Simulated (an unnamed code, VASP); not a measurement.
# One calculation of HCl, two programs

```
H Cl
1.0
     0.00000    3.40819    3.40834
     1.53041    0.00000    3.40834
     1.53041    3.40819    0.00000
H Cl
1 1
Direct
  0.00000 0.00000 0.00000
  0.50000 0.50000 0.50000
```

Alike in both runs: task single point; functional r2SCAN; k mesh 10 × 10 × 10; no spin polarisation.

```csv
,VASP,unnamed code
version,VASP 6.6.1,unnamed code
potentials or method,"VASP PAW PBE potentials, release 64 (H, Cl)","plane waves, PAW"
plane-wave cutoff (eV),520,500
occupations,"gaussian, width 0.01 eV",fixed
valence electrons in the cell,8,8
```

```tsv
	VASP	unnamed code	unnamed code less VASP
gap on the k mesh at the Fermi level (eV)	2.99	2.95	-0.039
pressure (GPa)	0.2	0.5	+0.24
traceless stress, the component that is largest in VASP (GPa)	-0.53	-0.30	+0.228
```

VASP's potentials were made for PBE, not for r2SCAN. The unnamed code's warnings: near symmetry operations not taken.

Time and hardware:

- unnamed code: 6 s of wall time on 2 threads of an Arm Neoverse V1, started by `dft run input.yaml --threads 2 --pin off --max-ram 2764MiB --backend cpu --events-out ev --progress --plain --runs-dir out`.

Each time is that of a single run on a shared host, so it is rough. A run may also have computed things that aren't shown. The unnamed code was a development build. These times show the scale of the cost.
